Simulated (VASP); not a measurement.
Input of a VASP 6.6.1 run:

Contents of INCAR:

```
SYSTEM = Si2Mo
PREC     = Accurate       ! precision mode
ENCUT    = 400            ! plane-wave cutoff, eV
EDIFF    = 1E-6           ! SCF threshold, eV
ISMEAR   = 1              ! smearing method
SIGMA    = 0.1            ! smearing width, eV
LREAL    = .False.        ! projectors in reciprocal space
LASPH    = .True.         ! aspherical terms in the spheres
NELM     = 120            ! most SCF steps
ALGO     = Normal         ! electronic algorithm
ISIF     = 2              ! what is computed and relaxed
LWAVE    = .False.        ! write WAVECAR
LCHARG   = .False.        ! write CHGCAR
LDIPOL   = .True.       
IDIPOL   = 3            
DIPOL    = 0.5 0.5 0.355
GGA      = PE             ! functional
NBANDS   = 31             ! bands
GGA_COMPAT= .False.      
NELMDL   = -8
```

KPOINTS

```
Automatic mesh
0
Gamma
  10 10 1
  0 0 0
```

Contents of POSCAR:

```
Si2Mo
1.0
    3.2165956303      0.0000000000      0.0000000000
    0.0000000000      3.2165956303      0.0000000000
    0.0000000000      0.0000000000     25.7702485309
Si Mo
4 2
Direct
    0.0000000000      0.0000000000      0.2328266254
    0.0000000000      1.0000000000      0.3304075266
    0.5000000000      0.5000000000      0.3795496012
    0.5000000000      0.5000000000      0.4771114516
    0.5000000000      0.5000000000      0.2797774228
    0.0000000000      0.0000000000      0.4301807284
```

Potentials or basis: VASP PAW PBE potentials, release 64 (Si, Mo_sv).

Launch:

```sh
$ cat potpaw_PBE.64/Si/POTCAR potpaw_PBE.64/Mo_sv/POTCAR > POTCAR
$ mpirun -np 1 vasp_std > vasp.out
```

(1) Predict the band gap on the k mesh.

(2) Estimate the largest force.

Answers

(1) zero (bands 22 and 23 overlap by 0.59 eV).

(2) 0.013 eV/Å.

Run time: the PBE single point behind this (6 atoms in its input) took 3.5 min on one MPI rank of Intel Xeon (Emerald Rapids). The host was shared with other jobs.
